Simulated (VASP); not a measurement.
Write the native input for VASP 6.6.1 that does the following.

- Task: single point
- Functional: PBE
- Potentials or basis: VASP PAW PBE potentials, release 64 (Co, Ti_sv)
- Cutoff: 600 eV
- k mesh: 14 × 14 × 14
- Occupations: gaussian, width 0.1 eV
- Spin: no spin polarisation
- Dipole correction: no
- Further INCAR settings: ALGO = Normal; EDIFF = 1e-06; NBANDS = 18

The structure of TiCo lies in POSCAR:

```
TiCo
1.0
    2.9716370685      0.0000000000      0.0000000000
    0.0000000000      2.9716370685      0.0000000000
    0.0000000000      0.0000000000      2.9716370685
Co Ti
1 1
Direct
    0.0000000000      0.0000000000      0.0000000000
    0.5000000000      0.5000000000      0.5000000000
```

The input as run:

INCAR

```
PREC = Accurate
ENCUT = 600
EDIFF = 1E-6
ISMEAR = 0
SIGMA = 0.1
LREAL = F
LASPH = T
NELM = 120
ALGO = Normal
ISIF = 2
LWAVE = F
LCHARG = T
GGA = PE
LELF = T
LVHAR = T
NBANDS = 18
GGA_COMPAT = F
```

KPOINTS

```
Automatic mesh
0
Gamma
  14 14 14
```

Potentials or basis: VASP PAW PBE potentials, release 64 (Co, Ti_sv).

The run is started by

```sh
$ cat potpaw_PBE.64/Co/POTCAR potpaw_PBE.64/Ti_sv/POTCAR > POTCAR
$ mpirun -np 1 vasp_std > vasp.out
```

Results of the run:

* Pressure: -0.5 GPa
* Band gap on the k mesh: zero (an odd number of electrons rules out a gap without spin polarisation)

Caveat: the run has no spin polarisation.

It took 36 s on 1 thread of Intel Xeon 8481C (shared host), peak memory 0.2 GiB.
